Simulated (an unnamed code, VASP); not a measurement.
## CaMg in VASP and in the unnamed code

The input INCAR:

```
SYSTEM = CaMg
PREC = Accurate ; ENCUT = 520
EDIFF = 1E-7 ; ISMEAR = 0
SIGMA = 0.15 ; LREAL = .FALSE.
LASPH = .TRUE. ; NELM = 100
ALGO = Normal ; ISIF = 2
LWAVE = .FALSE. ; LCHARG = .FALSE.
NBANDS = 13
```

File KPOINTS:

```
regular mesh
0
G
  15 15 8
  0 0 0
```

POSCAR

```
CaMg
1.0
    3.5580749875      0.0000000000      0.0000000000
   -1.7790374937      3.0813833277      0.0000000000
    0.0000000000      0.0000000000      5.5379635300
Ca Mg
1 1
Direct
    0.0000000000      0.0000000000      0.5000000000
    0.6666666667      0.3333333333      0.0000000000
```

Input for the unnamed code:

```yaml
crystal:
  lattice:
    - [3.5580749875, 0.0, 0.0]
    - [-1.7790374937, 3.0813833277, 0.0]
    - [0.0, 0.0, 5.53796353]
  atoms:
    - { symbol: Ca, position: [0.0, 0.0, 0.5] }
    - { symbol: Mg, position: [0.6666666667, 0.3333333333, 0.0] }
basis:
  ecutwfc: 420
kpoints:
  mp_grid: { grid: [15, 15, 8] }
hamiltonian:
  xc: lda
scf:
  occupations: { method: gaussian, width: 0.15 }
output:
  forces: true
  stress: true
  eigenvalues: true
```

Change from the starting cell: strain -0.030 along x and y, -0.015 along z, atoms carried along.

Alike in both runs: task single point; functional LDA; k mesh 15 × 15 × 8; occupations gaussian, width 0.15 eV; no spin polarisation.

|  | VASP | unnamed code |
| --- | --- | --- |
| version | VASP 6.6.1 | unnamed code |
| potentials or method | VASP PAW LDA potentials, release 64 (Ca_sv, Mg) | scalar-relativistic, plane waves, PAW |
| plane-wave cutoff (eV) | 520 | 420 |
| valence electrons in the cell | 12 | 20 |

```csv
,VASP,unnamed code,unnamed code less VASP
gap on the k mesh at the Fermi level (eV),none,none,-
pressure (GPa),-0.4,-0.2,+0.16
"traceless stress, the component that is largest in VASP (GPa)",-0.63,-0.57,+0.063
```

LDA's correlation is that of Perdew and Zunger in VASP and of Perdew and Wang (1992) in the unnamed code. A gap of «none» marks a metal or a gap that the smearing closes. VASP's potentials hold 12 valence electrons a cell and the unnamed code's 20, so a difference there can come from the potentials and not from the codes.
